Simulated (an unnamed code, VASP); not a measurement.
**Two plane-wave programs on HF**

```
F H
1.0
     5.68361    0.00000    0.00000
     0.00000    5.68361    0.00000
     0.00000    0.00000    5.68361
F H
6 6
Direct
  0.50889 0.19693 0.65075
  0.34926 0.85154 0.37147
  0.09752 0.62881 0.64488
  0.00347 0.20783 0.43510
  0.13725 0.89262 0.00482
  0.38453 0.44462 0.01749
  0.43170 0.10241 0.53618
  0.26960 0.86813 0.21563
  0.19522 0.71245 0.52958
  0.99874 0.35212 0.51693
  0.13575 0.76350 0.89383
  0.41706 0.34616 0.88632
```

Alike in both runs: functional PBE; dispersion D3(BJ); k mesh 1 × 1 × 1; occupations fermi-dirac, width 0.05 eV; no spin polarisation.

The unnamed code relaxed the structure, and its values are those at the end. VASP's run is a single point on that final structure, the one shown.

```csv
,VASP,unnamed code
version,VASP 6.6.1,unnamed code
potentials or method,"VASP PAW PBE potentials, release 64 (F_h, H_h)","scalar-relativistic, plane waves, PAW"
plane-wave cutoff (eV),910,420
valence electrons in the cell,48,48
```

|  | VASP | unnamed code | unnamed code less VASP |
| --- | --- | --- | --- |
| rms of the force components (eV/Å) | 0.030 | 0.026 | -0.0043 |

Noted on VASP's run: the cutoff is under 1.25 times that of the potentials, so the pressure is a little rough.

How long it took:

|  | unnamed code | VASP |
| --- | --- | --- |
| wall time | 11 s | not given |
| run on | 1 thread | 1 core |
| processor | Intel Xeon Platinum 8259CL (Skylake/Cascade Lake) | AMD EPYC 7R13 (Zen 3) |
| launch command | `dft run input.yaml --threads 1 --pin off --max-ram 3072MiB --backend cpu --events-out ev --progress --plain --runs-dir out` | `mpirun -np 1 vasp_gam > vasp.out` |

Each time is that of a single run on a shared host, so it is rough. The unnamed code's time covers its whole relaxation, of 12 steps. The unnamed code was a development build. These times show the scale of the cost.
